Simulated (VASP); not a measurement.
A run of VASP 6.6.1:

File INCAR:

```
SYSTEM = Fe
PREC = Accurate
ENCUT = 690
EDIFF = 1E-6
ISMEAR = 0
SIGMA = 0.15
LREAL = .False.
LASPH = .True.
NELM = 200
ALGO = Normal
ISIF = 2
LWAVE = .False.
LCHARG = .False.
ISPIN = 2
MAGMOM = 2.44
LORBIT = 11
LMAXMIX = 4
GGA = PE
NBANDS = 18
GGA_COMPAT = .False.
```

File KPOINTS:

```
regular mesh
0
Gamma
  12 12 12
  0 0 0
```

POSCAR

```
Fe
1.0
   -1.1857951398      1.1857951398      1.8567180299
    1.1857951398     -1.1857951398      1.8567180299
    1.1857951398      1.1857951398     -1.8567180299
Fe
1
Direct
    0.0000000000      0.0000000000      0.0000000000
```

Potentials or basis: VASP PAW PBE potentials, release 64 (Fe_sv).

Launch:

```sh
$ cat potpaw_PBE.64/Fe_sv/POTCAR > POTCAR
$ mpirun -np 1 vasp_std > vasp.out
```

Hardware: 1 thread of Intel(R) Xeon(R) 6975P-C (Granite Rapids), with other jobs on the host.

Task: Estimate the wall time of this run.

Result: It took 38 s on 1 thread of Intel(R) Xeon(R) 6975P-C (Granite Rapids), with other jobs on the host, peak memory 0.19 GiB. Counts: scf iterations 15, k points 163.
